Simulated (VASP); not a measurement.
Set up this calculation in VASP 6.6.1, as the native input.

| Quantity | Value |
| --- | --- |
| Task | single point |
| Functional | PBE |
| Potentials or basis | VASP PAW PBE potentials, release 64 (Zr_sv, In_d, Te) |
| Cutoff | 500 eV |
| k mesh | 3 × 4 × 4 |
| Occupations | gaussian, width 0.2 eV |
| Spin | no spin polarisation |
| Dipole correction | no |
| Further INCAR settings | ALGO = Normal; EDIFF = 1e-06; NBANDS = 33 |

The structure of ZrIn2Te2 lies in POSCAR:

```
ZrIn2Te2
1.0
    5.6251933282      0.0000000000      0.0000000000
    0.0000000000      3.0568863716      4.5325959698
    0.0000000000     -3.0568863716      4.5325959698
Zr In Te
1 2 2
Direct
    0.5000000000      0.1021180342      0.1021180342
    0.7457958808      0.4074812203      0.4074812203
    0.2542041192      0.4074812203      0.4074812203
    0.0000000000      0.7066420791      0.7066420791
    0.0000000000      0.0400608361      0.0400608361
```

The cell was generated, and may not be a known phase.

One way to write it, as run:

INCAR

```
PREC = Accurate
ENCUT = 500
EDIFF = 1E-6
ISMEAR = 0
SIGMA = 0.2
LREAL = False
LASPH = True
NELM = 120
ALGO = Normal
ISIF = 2
LWAVE = False
LCHARG = False
GGA = PE
NBANDS = 33
GGA_COMPAT = False
```

KPOINTS

```
regular mesh
0
Gamma
  3 4 4
```

Potentials or basis: VASP PAW PBE potentials, release 64 (Zr_sv, In_d, Te).

Run with:

```sh
$ cat potpaw_PBE.64/Zr_sv/POTCAR potpaw_PBE.64/In_d/POTCAR potpaw_PBE.64/Te/POTCAR > POTCAR
$ mpirun -np 1 vasp_std > vasp.out
```

Results of the run:

The pressure is -0.1 GPa and the largest force is 0.040 eV/Å. The band gap on the k mesh is zero (bands 25 and 26 overlap by 0.44 eV).

Caveat: the k points lie up to 0.37 Å⁻¹ apart; spin-orbit coupling is left out, which moves the levels of the heavy elements.

It took 83 s on 1 thread of Intel(R) Xeon(R) Processor (Emerald Rapids), on a shared host, peak memory 0.28 GiB.
